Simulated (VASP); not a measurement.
# Sb: single point with PBE

The system is Sb.

```
CELL_PARAMETERS angstrom
3.07577 0.00000 0.00000
0.00000 3.07577 0.00000
0.00000 0.00000 3.07577
ATOMIC_POSITIONS crystal
Sb 0.00000 0.00000 0.00000
```

This cell differs from its parent crystal: volume scaled by 0.97.

| Item | Value |
| --- | --- |
| Program | VASP 6.6.1 |
| Task | single point |
| Functional | PBE |
| Potentials or basis | VASP PAW PBE potentials, release 64 (Sb) |
| Cutoff | 520 eV |
| k mesh | 13 × 13 × 13 |
| Occupations | fermi-dirac, width 0.05 eV |
| Spin | no spin polarisation |

```
Pressure : 1.8 GPa
```

Levels at points of the mesh, in eV from the Fermi level:
```
           k point  band 1  band 2  band 3  band 4  band 5  band 6  band 7
(0.00, 0.00, 0.00)  -12.64    3.27    3.27    3.27    6.88    6.88    8.35
```

Run time: 3.8 s on 1 thread of Intel(R) Xeon(R) 6975P-C (Granite Rapids) (shared host), peak memory 0.14 GiB.

Caveat: spin-orbit coupling is left out, which moves the levels of the heavy elements.
